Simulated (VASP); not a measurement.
A run of VASP 6.6.1 is set up as follows.

INCAR

```
SYSTEM = AlCu3
PREC = Accurate ; ENCUT = 520
EDIFF = 1E-7 ; ISMEAR = 0
SIGMA = 0.1 ; LREAL = .False.
LASPH = .True. ; NELM = 60
ALGO = Fast ; ISIF = 2
LWAVE = .False. ; LCHARG = .False.
GGA = PE ; NBANDS = 26
```

The input KPOINTS:

```
regular mesh
0
Gamma
  12 12 18
  0 0 0
```

The input POSCAR:

```
AlCu3
1.0
    2.6618825743     -3.4292830155      0.0000000000
    2.6618825743      3.4292830155      0.0000000000
    0.0000000000      0.0000000000      2.7653030475
Al Cu
1 3
Direct
    0.0000000000      0.0000000000      0.0000000000
    0.0000000000      0.5000000000      0.5000000000
    0.5000000000      0.5000000000      0.0000000000
    0.5000000000      0.0000000000      0.5000000000
```

Potentials or basis: VASP PAW PBE potentials, release 64 (Al, Cu).

Launch:

```bash
$ cat potpaw_PBE.64/Al/POTCAR potpaw_PBE.64/Cu/POTCAR > POTCAR
$ mpirun -np 1 vasp_std > vasp.out
```

**Question.** What does it give for the band gap on the k mesh?

**Answer.** Zero (band 18 reaches 10.95 eV, above the bottom of band 19 at 6.69 eV).

**Question.** What does it give for the pressure?

**Answer.** 0.4 GPa.

Stress tensor (GPa, compression positive):
```
0.53 0.00 0.00
0.00 0.40 0.00
0.00 0.00 0.36
```

Run time: the PBE single point behind this (4 atoms in its input) took 6.5 min (wall time) on one MPI rank of Intel Xeon Platinum 8259CL (Skylake/Cascade Lake). The host was shared, so the time is rough.
